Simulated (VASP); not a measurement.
A run of VASP 6.6.1:

File INCAR:

```
SYSTEM = GaSi2S2
  ALGO = Normal
  EDIFF = 1E-6
  ENCUT = 500
  GGA = PE
  GGA_COMPAT = .FALSE.
  ISIF = 2
  ISMEAR = 0
  LASPH = .TRUE.
  LCHARG = .FALSE.
  LREAL = .FALSE.
  LWAVE = .FALSE.
  NBANDS = 24
  NELM = 120
  PREC = Accurate
  SIGMA = 0.2
```

KPOINTS

```
k-points
0
G
  4 4 3
  0 0 0
```

Contents of POSCAR:

```
GaSi2S2
1.0
    4.5548313803     -0.0000000031      0.0000000000
   -2.2774156875      3.9445996868      0.0000000000
    0.0000000000      0.0000000000      5.4765748407
Ga Si S
1 2 2
Direct
    0.0000000000      0.0000000000      0.5000000000
    0.6666666667      0.3333333333      0.2346494887
    0.3333333333      0.6666666667      0.7653505113
    0.3333333333      0.6666666667      0.1718723267
    0.6666666667      0.3333333333      0.8281276733
```

Potentials or basis: VASP PAW PBE potentials, release 64 (Ga_d, Si, S).

Command:

```sh
$ cat potpaw_PBE.64/Ga_d/POTCAR potpaw_PBE.64/Si/POTCAR potpaw_PBE.64/S/POTCAR > POTCAR
$ mpirun -np 1 vasp_std > vasp.out
```

Hardware: 1 thread of AMD EPYC 9R45 (Zen 5) (shared host).

Question: How long does it take, and how much memory?

Answer: Wall time 11 s on 1 thread of AMD EPYC 9R45 (Zen 5), with other jobs on the host, peak memory 0.19 GiB. Counts: scf iterations 12, k points 9.
